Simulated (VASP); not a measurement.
A run of VASP 6.6.1:

File INCAR:

```
SYSTEM = SiSeS
PREC = Accurate
ENCUT = 520
EDIFF = 1E-7
ISMEAR = -1
SIGMA = 0.02
LREAL = .False.
LASPH = .True.
NELM = 100
ALGO = Normal
ISIF = 2
LWAVE = .False.
LCHARG = .False.
LDIPOL = .True.
IDIPOL = 3
DIPOL = 0.5 0.5 0.304
GGA = PE
NBANDS = 15
```

The input KPOINTS:

```
Automatic mesh
0
Gamma
  6 6 1
  0 0 0
```

File POSCAR:

```
SiSeS
1.0
    3.3346699390      0.0000000000      0.0000000000
   -1.6673349695      2.8879088804      0.0000000000
    0.0000000000      0.0000000000     29.5719780424
Si S Se
1 1 1
Direct
    0.3333333333      0.6666666667      0.3061146318
    0.6666666667      0.3333333333      0.3544136473
    0.6666666667      0.3333333333      0.2524982341
```

Potentials or basis: VASP PAW PBE potentials, release 64 (Si, S, Se).

Command:

```console
$ cat potpaw_PBE.64/Si/POTCAR potpaw_PBE.64/S/POTCAR potpaw_PBE.64/Se/POTCAR > POTCAR
$ mpirun -np 1 vasp_std > vasp.out
```

Hardware: 1 thread of Intel(R) Xeon(R) Platinum 8375C CPU @ 2.90GHz (Ice Lake), with other jobs on the host.

Q: How long does it take, and how much memory?

A: Wall time 71 s on 1 thread of Intel(R) Xeon(R) Platinum 8375C CPU @ 2.90GHz (Ice Lake), with other jobs on the host, peak memory 0.43 GiB. Counts: scf iterations 25, k points 7.
